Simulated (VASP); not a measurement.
# WS2 in VASP: further runs

The runs below take WS2 through single point, relaxation of cell and atoms, with r2SCAN+U, LDA, PBE, PBEsol.

All numbers are computed with VASP 6.6.1; they aren't measurements. Logs are shortened: lines on timing, memory, paths and dates and some standing lists are left out, and cuts for length are marked.

### 1 The cell of the first run

The cell holds a slab with vacuum, 9 atoms: a = 3.183 Å, b = 3.183 Å, c = 28.532 Å, α = 90.00°, β = 90.00°, γ = 120.00°.

### 2 Single point, r2SCAN+U

File POSCAR:

```
WS2
1.0
    3.1829541699      0.0000000000      0.0000000000
   -1.5914770850      2.7565191702      0.0000000000
    0.0000000000      0.0000000000     28.5322178600
W S
3 6
Direct
    0.6666666667      0.3333333333      0.4343616800
    0.6666666667      0.3333333333      0.8855337800
    0.0000000000      0.0000000000      0.6592864300
    0.6666666667      0.3333333333      0.6046252100
    0.0000000000      0.0000000000      0.3797102500
    0.0000000000      0.0000000000      0.8308482800
    0.6666666667      0.3333333333      0.7139522100
    0.0000000000      0.0000000000      0.4890304200
    0.0000000000      0.0000000000      0.9401857300
```

File INCAR.step1:

```
PREC     = Accurate       # precision mode
ENCUT    = 520            # plane-wave cutoff, eV
ISMEAR   = -1             # smearing method
SIGMA    = 0.05           # smearing width, eV
LREAL    = False          # projectors in reciprocal space
LASPH    = True           # aspherical terms in the spheres
NELM     = 150            # most SCF steps
LMAXMIX  = 4              # l up to which the mixer works
LDAU     = True           # DFT+U
LDAUTYPE = 2            
LDAUL    = 2 -1           # shell
LDAUU    = 4 0            # U, eV
LDAUJ    = 0 0          
NBANDS   = 49             # bands
GGA      = PE             # functional
ALGO     = Normal         # electronic algorithm
EDIFF    = 1E-4           # SCF threshold, eV
LWAVE    = True           # write WAVECAR
LCHARG   = False          # write CHGCAR
```

File INCAR.step2:

```
PREC     = Accurate       # precision mode
ENCUT    = 520            # plane-wave cutoff, eV
EDIFF    = 1E-7           # SCF threshold, eV
ISMEAR   = -1             # smearing method
SIGMA    = 0.05           # smearing width, eV
LREAL    = False          # projectors in reciprocal space
LASPH    = True           # aspherical terms in the spheres
NELM     = 150            # most SCF steps
ALGO     = Normal         # electronic algorithm
ISIF     = 2              # what is computed and relaxed
LWAVE    = False          # write WAVECAR
LCHARG   = True           # write CHGCAR
LMAXMIX  = 4              # l up to which the mixer works
LDAU     = True           # DFT+U
LDAUTYPE = 2            
LDAUL    = 2 -1           # shell
LDAUU    = 4 0            # U, eV
LDAUJ    = 0 0          
LDAUPRINT= 1            
METAGGA  = R2SCAN         # meta-GGA
LMIXTAU  = True         
LELF     = True           # ELF
LVHAR    = True         
NBANDS   = 49             # bands
ISTART   = 1
```

File KPOINTS:

```
Automatic mesh
0
Gamma
  7 7 1
```

Potentials or basis: VASP PAW PBE potentials, release 64 (W_sv, S).

On the command line:

```bash
$ cat potpaw_PBE.64/W_sv/POTCAR potpaw_PBE.64/S/POTCAR > POTCAR
$ cp INCAR.step1 INCAR
$ mpirun -np 1 vasp_std > vasp.out
$ cp INCAR.step2 INCAR
$ mpirun -np 1 vasp_std > vasp.out
```

OUTCAR:

```text
PREC = Accurate
   ENCUT = 520
   EDIFF = 1E-7
   ISMEAR = -1
   LREAL = False
   LASPH = True
   NELM = 150
   ISIF = 2
   METAGGA = R2SCAN
   ISTART = 1

 ion  position               nearest neighbor table
   1  0.667  0.333  0.434-   5 2.41   5 2.41   5 2.41   8 2.41   8 2.41   8 2.41
   2  0.667  0.333  0.886-   9 2.41   9 2.41   9 2.41   6 2.41   6 2.41   6 2.41
   3  0.000  0.000  0.659-   4 2.41   4 2.41   4 2.41   7 2.41   7 2.41   7 2.41
   4  0.667  0.333  0.605-   3 2.41   3 2.41   3 2.41
   5  0.000  0.000  0.380-   1 2.41   1 2.41   1 2.41
   6  0.000  0.000  0.831-   2 2.41   2 2.41   2 2.41
   7  0.667  0.333  0.714-   3 2.41   3 2.41   3 2.41
   8  0.000  0.000  0.489-   1 2.41   1 2.41   1 2.41
   9  0.000  0.000  0.940-   2 2.41   2 2.41   2 2.41

  LATTYP: Found a hexagonal cell.
 ALAT       =     3.1829541699
 C/A-ratio  =     8.9640680754

  Lattice vectors:

 A1 = (   3.1829541699,   0.0000000000,   0.0000000000)
 A2 = (  -1.5914770850,   2.7565191702,   0.0000000000)
 A3 = (   0.0000000000,   0.0000000000,  28.5322178600)

Analysis of symmetry for initial positions (statically):
=====================================================================
 Subroutine PRICEL returns:
 Original cell was already a primitive cell.

 Routine SETGRP: Setting up the symmetry group for a
 hexagonal supercell.

 Subroutine GETGRP returns: Found  6 space group operations
 (whereof  6 operations were pure point group operations)
 out of a pool of 24 trial point group operations.

The static configuration has the point symmetry C_3v.

Analysis of symmetry for dynamics (positions and initial velocities):
=====================================================================
 Subroutine PRICEL returns:
 Original cell was already a primitive cell.

 Routine SETGRP: Setting up the symmetry group for a
 hexagonal supercell.

 Subroutine GETGRP returns: Found  6 space group operations
 (whereof  6 operations were pure point group operations)
 out of a pool of 24 trial point group operations.
[... 139 lines left out ...]

atom =   1  type =  1  l = 2

 onsite density matrix

spin component  1
[... 83 lines left out ...]
  o =  0.3127  v =  0.0002  0.8024 -0.0000  0.5968  0.0003  0.0000  0.0000  0.0000  0.0000  0.0000      0.0000  0.0000  0.0000  0.0000  0.0000  0.0000  0.0000  0.0000  0.0000  0.0000
  o =  0.3127  v =  0.0000  0.0000  0.0000  0.0000  0.0000  0.0002  0.8024 -0.0000  0.5968  0.0003      0.0000  0.0000  0.0000  0.0000  0.0000  0.0000  0.0000  0.0000  0.0000  0.0000
  o =  0.3127  v =  0.0000  0.0000  0.0000  0.0000  0.0000  0.0003 -0.5968 -0.0000  0.8024 -0.0002      0.0000  0.0000  0.0000  0.0000  0.0000  0.0000  0.0000  0.0000  0.0000  0.0000
  o =  0.3127  v =  0.0003 -0.5968 -0.0000  0.8024 -0.0002  0.0000  0.0000  0.0000  0.0000  0.0000      0.0000  0.0000  0.0000  0.0000  0.0000  0.0000  0.0000  0.0000  0.0000  0.0000
  o =  0.3268  v = -0.0664 -0.0004  0.0000  0.0000  0.9978  0.0000  0.0000  0.0000  0.0000  0.0000      0.0000  0.0000  0.0000  0.0000  0.0000  0.0000  0.0000  0.0000  0.0000  0.0000
  o =  0.3268  v =  0.0000  0.0000  0.0000  0.0000  0.0000 -0.0664 -0.0004  0.0000  0.0000  0.9978      0.0000  0.0000  0.0000  0.0000  0.0000  0.0000  0.0000  0.0000  0.0000  0.0000
  o =  0.3268  v =  0.9978 -0.0000 -0.0000 -0.0004  0.0664  0.0000  0.0000  0.0000  0.0000  0.0000      0.0000  0.0000  0.0000  0.0000  0.0000  0.0000  0.0000  0.0000  0.0000  0.0000
  o =  0.3268  v =  0.0000  0.0000  0.0000  0.0000  0.0000  0.9978 -0.0000 -0.0000 -0.0004  0.0664      0.0000  0.0000  0.0000  0.0000  0.0000  0.0000  0.0000  0.0000  0.0000  0.0000
  o =  0.3643  v =  0.0000  0.0000  1.0000 -0.0000 -0.0000  0.0000  0.0000  0.0000  0.0000  0.0000      0.0000  0.0000  0.0000  0.0000  0.0000  0.0000  0.0000  0.0000  0.0000  0.0000
  o =  0.3643  v =  0.0000  0.0000  0.0000  0.0000  0.0000  0.0000  0.0000  1.0000 -0.0000 -0.0000      0.0000  0.0000  0.0000  0.0000  0.0000  0.0000  0.0000  0.0000  0.0000  0.0000

 number of electron      78.0000002 magnetization

 Free energy of the ion-electron system (eV)
  ---------------------------------------------------
  ext. energy  EPLUGINS =         0.00000000
  ---------------------------------------------------
  free energy    TOTEN  =      -196.86363051 eV

  energy without entropy =     -196.86363049  energy(sigma->0) =     -196.86363050

 E-fermi :   3.4335     XC(G=0):  -7.8090

 val. band max:        2.6736028446   @ k =   0.0000   0.0000   0.0000
 cond. band min:       4.2887977503   @ k =   0.1429   0.1429   0.0000
 fundamental gap:      1.6151949057
 Fermi energy:         3.4335269988

 k-point     1 :       0.0000    0.0000    0.0000
  band No.  band energies     occupation
      1     -74.3754      2.00000
      2     -74.3744      2.00000
      3     -74.3743      2.00000
      4     -37.9036      2.00000
      5     -37.9020      2.00000
      6     -37.9020      2.00000
[... 405 lines left out ...]
     48       6.3586      0.00000
     49       7.8449      0.00000

------------------------ aborting loop because EDIFF is reached ----------------------------------------

  FORCE on cell =-STRESS in cart. coord.  units (eV):
  Direction    XX          YY          ZZ          XY          YZ          ZX
  --------------------------------------------------------------------------------------
  -------------------------------------------------------------------------------------
  Total        3.3882882      3.3882882      3.7323538     -0.0000000      0.0000000      0.0000000
  in kB       21.6852279     21.6852279     23.8872664     -0.0000000      0.0000000      0.0000000
  external PRESSURE =      22.4192407 kB  Pullay stress =       0.0000000 kB

 VOLUME and BASIS-vectors are now :
 -----------------------------------------------------------------------------
  energy-cutoff  :      520.00
  volume of cell :      250.34
      direct lattice vectors                 reciprocal lattice vectors
     3.182954170  0.000000000  0.000000000     0.314173547  0.181388182  0.000000000
    -1.591477085  2.756519170  0.000000000     0.000000000  0.362776363  0.000000000
     0.000000000  0.000000000 28.532217860     0.000000000  0.000000000  0.035048099

 POSITION                                       TOTAL-FORCE (eV/Angst)
 -----------------------------------------------------------------------------------
      1.59148      0.91884     12.39330         0.000000     -0.000000     -0.006996
      1.59148      0.91884     25.26624         0.000000     -0.000000     -0.002603
      0.00000      0.00000     18.81090         0.000000     -0.000000      0.004223
      1.59148      0.91884     17.25130        -0.000000      0.000000     -0.374202
      0.00000      0.00000     10.83398         0.000000     -0.000000     -0.389118
      0.00000      0.00000     23.70594         0.000000     -0.000000     -0.367988
      1.59148      0.91884     20.37064        -0.000000     -0.000000      0.378703
      0.00000      0.00000     13.95312        -0.000000      0.000000      0.370540
      0.00000      0.00000     26.82558        -0.000000     -0.000000      0.387442
 -----------------------------------------------------------------------------------
    total drift:                               -0.000000      0.000000      0.000630

  FREE ENERGIE OF THE ION-ELECTRON SYSTEM (eV)
  ---------------------------------------------------
  free  energy   TOTEN  =      -196.8636305060 eV

  energy  without entropy=     -196.8636304883  energy(sigma->0) =     -196.86363050
```

OUTCAR.step1:

```text
PREC = Accurate
   ENCUT = 520
   ISMEAR = -1
   LREAL = False
   LASPH = True
   NELM = 150
[... 649 lines left out ...]
      1.59148      0.91884     20.37064        -0.000000     -0.000000      0.587676
      0.00000      0.00000     13.95312        -0.000000     -0.000000      0.579048
      0.00000      0.00000     26.82558         0.000000     -0.000000      0.644029
 -----------------------------------------------------------------------------------
    total drift:                               -0.000000      0.000000      0.000613

  FREE ENERGIE OF THE ION-ELECTRON SYSTEM (eV)
  ---------------------------------------------------
  free  energy   TOTEN  =       -57.5944774550 eV

  energy  without entropy=      -57.5944773941  energy(sigma->0) =      -57.59447742
```

Wall time 9.8 min (1 thread of AMD EPYC 9R45 (Zen 5), shared host); peak memory 0.39 GiB.

What came out:

* Free energy: -196.8636 eV
* Largest force: 0.389 eV/Å
* Band gap on the k mesh: 1.62 eV, indirect (least direct gap 2.47 eV)

Forces on the atoms (eV/Å):
```
W    0.000  0.000 -0.007
W    0.000  0.000 -0.003
W    0.000  0.000  0.004
S    0.000  0.000 -0.374
S    0.000  0.000 -0.389
S    0.000  0.000 -0.368
S    0.000  0.000  0.379
S    0.000  0.000  0.371
S    0.000  0.000  0.387
```

Eigenvalues of the final occupation matrices:
```csv
site,spin,trace,eigenvalues
site 1 d,1,1.64,0.31 0.31 0.33 0.33 0.36
site 1 d,2,1.64,0.31 0.31 0.33 0.33 0.36
site 2 d,1,1.64,0.31 0.31 0.33 0.33 0.36
site 2 d,2,1.64,0.31 0.31 0.33 0.33 0.36
site 3 d,1,1.64,0.31 0.31 0.33 0.33 0.36
site 3 d,2,1.64,0.31 0.31 0.33 0.33 0.36
```

Caveat: the PAW data sets were made with another functional, which shifts forces and pressure a little; spin-orbit coupling is left out, which moves the levels of the heavy elements.

### 3 Single point, LDA

This run uses another cell than the first one, of 25.71 Å³/atom, 0.924 times its volume.

File INCAR:

```
SYSTEM = WS2
PREC     = Accurate       ! precision mode
ENCUT    = 520            ! plane-wave cutoff, eV
EDIFF    = 1E-7           ! SCF threshold, eV
ISMEAR   = -1             ! smearing method
SIGMA    = 0.05           ! smearing width, eV
LREAL    = .FALSE.        ! projectors in reciprocal space
LASPH    = .TRUE.         ! aspherical terms in the spheres
NELM     = 100            ! most SCF steps
ALGO     = Normal         ! electronic algorithm
ISIF     = 2              ! what is computed and relaxed
LWAVE    = .FALSE.        ! write WAVECAR
LCHARG   = .TRUE.         ! write CHGCAR
GGA      = CA             ! functional
LELF     = .TRUE.         ! ELF
LVHAR    = .TRUE.       
NBANDS   = 49             ! bands
```

File KPOINTS:

```
regular mesh
0
G
  7 7 1
  0 0 0
```

File POSCAR:

```
WS2
1.0
    3.1264006868      0.0000000000      0.0000000000
   -1.5632003434      2.7075424172      0.0000000000
    0.0000000000      0.0000000000     27.3367815658
W S
3 6
Direct
    0.6666666667      0.3333333333      0.4374537975
    0.6666666667      0.3333333333      0.8820186380
    0.0000000000      0.0000000000      0.6597053154
    0.6666666667      0.3333333333      0.6025673612
    0.0000000000      0.0000000000      0.3804015173
    0.0000000000      0.0000000000      0.8248698238
    0.6666666667      0.3333333333      0.7168433965
    0.0000000000      0.0000000000      0.4946019666
    0.0000000000      0.0000000000      0.9390721738
```

Potentials or basis: VASP PAW LDA potentials, release 64 (W_sv, S).

On the command line:

```bash
$ cat potpaw_LDA.64/W_sv/POTCAR potpaw_LDA.64/S/POTCAR > POTCAR
$ mpirun -np 1 vasp_std > vasp.out
```

Wall time 82 s (1 thread of Intel Xeon 6975P-C (Granite Rapids), shared host); peak memory 0.3 GiB.

Results (log left out):

```yaml
Free_energy: -78.6806 eV
Largest_force: 0.052 eV/Å
Band_gap_on_the_k_mesh: 1.21 eV, indirect (least direct gap 2.44 eV)
```

Forces on the atoms (eV/Å):
```
W    0.000  0.000 -0.001
W    0.000  0.000  0.001
W    0.000  0.000  0.000
S    0.000  0.000 -0.051
S    0.000  0.000 -0.052
S    0.000  0.000 -0.052
S    0.000  0.000  0.051
S    0.000  0.000  0.052
S    0.000  0.000  0.051
```

Levels at points of the mesh, in eV from the valence-band top:
| k point | band 35 | band 36 | band 37 | band 38 | band 39 | band 40 | band 41 | band 42 | band 43 | band 44 |
| --- | --- | --- | --- | --- | --- | --- | --- | --- | --- | --- |
| (0.00, 0.00, 0.00) | -2.12 | -1.93 | -1.04 | -0.39 | 0.00 | 2.44 | 2.44 | 2.45 | 2.45 | 2.46 |

Caveat: spin-orbit coupling is left out, which moves the levels of the heavy elements.

### 4 Relaxation of cell and atoms, LDA

File INCAR:

```
PREC = Accurate
ENCUT = 600
EDIFF = 1E-6
ISMEAR = -1
SIGMA = 0.05
LREAL = False
LASPH = True
NELM = 80
ALGO = Normal
ISIF = 3
LWAVE = False
LCHARG = False
IBRION = 2
NSW = 60
EDIFFG = -0.01
```

File KPOINTS:

```
regular mesh
0
Gamma
  7 7 1
```

File POSCAR:

```
WS2
1.0
    3.1829541699      0.0000000000      0.0000000000
   -1.5914770850      2.7565191702      0.0000000000
    0.0000000000      0.0000000000     28.5322178600
W S
3 6
Direct
    0.6666666667      0.3333333333      0.4343616800
    0.6666666667      0.3333333333      0.8855337800
    0.0000000000      0.0000000000      0.6592864300
    0.6666666667      0.3333333333      0.6046252100
    0.0000000000      0.0000000000      0.3797102500
    0.0000000000      0.0000000000      0.8308482800
    0.6666666667      0.3333333333      0.7139522100
    0.0000000000      0.0000000000      0.4890304200
    0.0000000000      0.0000000000      0.9401857300
```

On the command line:

```bash
$ cat potpaw_LDA.64/W_sv/POTCAR potpaw_LDA.64/S/POTCAR > POTCAR
$ mpirun -np 1 vasp_std > vasp.out
```

It took 17 min on 1 thread of Intel Xeon 6975P-C (Granite Rapids), shared host; peak memory 0.42 GiB.

It converged, with:

```yaml
Free_energy: -78.6854 eV
Relaxed_cell: a = 3.129 Å, b = 3.129 Å, c = 27.098 Å, α = 90.00°, β = 90.00°, γ = 120.00°
Space_group_after_relaxing_to_0.05_Å: P-6m2 (No. 187)
Energy_gained_by_relaxing: 16.0 meV/atom
Ionic_steps: 16
Largest_force_after_relaxing: 0.009 eV/Å
Band_gap_on_the_k_mesh: 1.22 eV, indirect (least direct gap 2.43 eV)
```

Forces in eV/Å, atoms in the order of the input:
```
W    0.000  0.000 -0.005
W    0.000  0.000 -0.001
W    0.000  0.000  0.005
S    0.000  0.000  0.001
S    0.000  0.000  0.004
S    0.000  0.000  0.001
S    0.000  0.000  0.008
S    0.000  0.000 -0.004
S    0.000  0.000 -0.009
```

Step by step:
```tsv
step	energy change (eV)	largest force (eV/Å)	pressure (GPa)	volume (Å³)
1	0.0000	0.3570	-3.50	250.34
2	0.2960	1.6485	8.45	228.94
3	-0.0912	0.2943	-0.10	243.08
4	-0.0912	0.3060	-0.03	242.94
5	-0.1086	0.0478	-0.07	241.15
6	-0.1090	0.0803	-0.07	241.38
7	-0.1111	0.0853	-0.08	240.95
8	-0.1171	0.1065	-0.10	239.65
9	-0.1276	0.1497	-0.12	237.06
10	-0.1399	0.3208	-0.05	231.86
11	-0.1418	0.2100	-0.05	231.46
12	-0.1438	0.0686	-0.04	230.43
13	-0.1440	0.0611	-0.03	230.26
14	-0.1442	0.0383	0.03	229.74
15	-0.1443	0.0100	0.00	229.80
16	-0.1443	0.0088	-0.01	229.81
```

Final structure:
```
W S
1.0
     3.12930    0.00000    0.00000
    -1.56465    2.71005    0.00000
     0.00000    0.00000   27.09802
W S
3 6
Direct
  0.66667 0.33333 0.43542
  0.66667 0.33333 0.88442
  0.00000 0.00000 0.65934
  0.66667 0.33333 0.60165
  0.00000 0.00000 0.37781
  0.00000 0.00000 0.82671
  0.66667 0.33333 0.71703
  0.00000 0.00000 0.49312
  0.00000 0.00000 0.94204
```

Levels at points of the mesh, in eV from the valence-band top:
| k point | band 35 | band 36 | band 37 | band 38 | band 39 | band 40 | band 41 | band 42 | band 43 | band 44 |
| --- | --- | --- | --- | --- | --- | --- | --- | --- | --- | --- |
| (0.00, 0.00, 0.00) | -2.12 | -1.93 | -1.03 | -0.39 | 0.00 | 2.43 | 2.43 | 2.44 | 2.44 | 2.46 |

Caveat: spin-orbit coupling is left out, which moves the levels of the heavy elements.

[end of part 1 of 2]
